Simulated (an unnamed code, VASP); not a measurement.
## One calculation of ScAl3, two programs

Contents of INCAR:

```
ALGO = Fast
EDIFF = 1E-7
ENCUT = 520
GGA = PE
ISIF = 2
ISMEAR = 0
LASPH = T
LCHARG = F
LREAL = F
LWAVE = F
NBANDS = 18
NELM = 80
PREC = Accurate
SIGMA = 0.15
```

The input KPOINTS:

```
k-points
0
Gamma
  14 14 14
```

File POSCAR:

```
ScAl3
1.0
    4.1614200574      0.5003466931      0.5003466931
    0.5003466931      4.1614200574      0.5003466931
    0.5003466931      0.5003466931      4.1614200574
Sc Al
1 3
Direct
    0.0000000000      0.0000000000      0.0000000000
    0.5000000000      0.0000000000      0.5000000000
    0.0000000000      0.5000000000      0.5000000000
    0.5000000000      0.5000000000      0.0000000000
```

Input for the unnamed code:

```yaml
crystal:
  lattice:
    - [4.1614200574, 0.5003466931, 0.5003466931]
    - [0.5003466931, 4.1614200574, 0.5003466931]
    - [0.5003466931, 0.5003466931, 4.1614200574]
  atoms:
    - { symbol: Sc, position: [0.0, 0.0, 0.0] }
    - { symbol: Al, position: [0.5, 0.0, 0.5] }
    - { symbol: Al, position: [0.0, 0.5, 0.5] }
    - { symbol: Al, position: [0.5, 0.5, 0.0] }
basis:
  ecutwfc: 420
kpoints:
  mp_grid: { grid: [14, 14, 14] }
hamiltonian:
  xc: pbe
scf:
  occupations: { method: gaussian, width: 0.15 }
output:
  forces: true
  stress: true
  eigenvalues: true
```

Alike in both runs: task single point; functional PBE; k mesh 14 × 14 × 14; occupations gaussian, width 0.15 eV; no spin polarisation.

```csv
,VASP,unnamed code
version,VASP 6.6.1,unnamed code
potentials or method,"VASP PAW PBE potentials, release 64 (Sc_sv, Al)","scalar-relativistic, plane waves, PAW"
plane-wave cutoff (eV),520,420
valence electrons in the cell,20,20
```

|  | VASP | unnamed code | unnamed code less VASP |
| --- | --- | --- | --- |
| gap on the k mesh at the Fermi level (eV) | none | none | - |
| pressure (GPa) | 17.1 | 17.1 | -0.02 |
| traceless stress, the component that is largest in VASP (GPa) | -17.22 | -17.19 | +0.037 |

A gap of «none» marks a metal or a gap that the smearing closes.

Time and hardware:

- unnamed code: 14 s of wall time on 1 thread of an Arm Neoverse V2, started by `dft run input.yaml --threads 1 --pin off --max-ram 2560MiB --backend cpu --events-out ev --progress --plain --runs-dir out`.

Each run was timed once on a shared host, so it is rough. A time includes anything else that the run computed. The unnamed code was a development build. These times show the scale of the cost.
